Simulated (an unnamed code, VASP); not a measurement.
ZrS2 in VASP and in the unnamed code

```
Zr S
1.0
     3.67965    0.00000    0.00000
    -1.83983    3.18667    0.00000
     0.00000    0.00000    6.53288
Zr S
1 2
Direct
  0.00000 0.00000 0.00000
  0.66667 0.33333 0.78087
  0.33333 0.66667 0.21913
```

Alike in both runs: functional HSE06; k mesh 6 × 6 × 4; occupations gaussian, width 0.02 eV; no spin polarisation.

The unnamed code relaxed the structure, and its values are those at the end. VASP's run is a single point on that final structure, the one shown.

```csv
,VASP,unnamed code
version,VASP 6.6.1,unnamed code
potentials or method,"VASP PAW PBE potentials, release 64 (Zr_sv, S)","scalar-relativistic, plane waves, PAW"
plane-wave cutoff (eV),400,420
valence electrons in the cell,24,24
```

|  | VASP | unnamed code | unnamed code less VASP |
| --- | --- | --- | --- |
| gap on the k mesh at the Fermi level (eV) | 1.97 | 1.98 | +0.009 |
| least direct gap on the mesh (eV) | 2.60 | 2.60 | +0.001 |
| pressure (GPa) | -0.1 | 0.0 | +0.10 |

Run times:

- unnamed code: 107 s of wall time on 4 threads of an Arm Neoverse V2, started by `dft run input.yaml --threads 4 --pin off --max-ram 10240MiB --backend cpu --events-out ev --progress --plain --runs-dir out`.

Each run was timed once on a host shared with other jobs, which can slow it. The unnamed code's time covers its whole relaxation, of 8 steps. The unnamed code was a development build. These times show the scale of the cost.
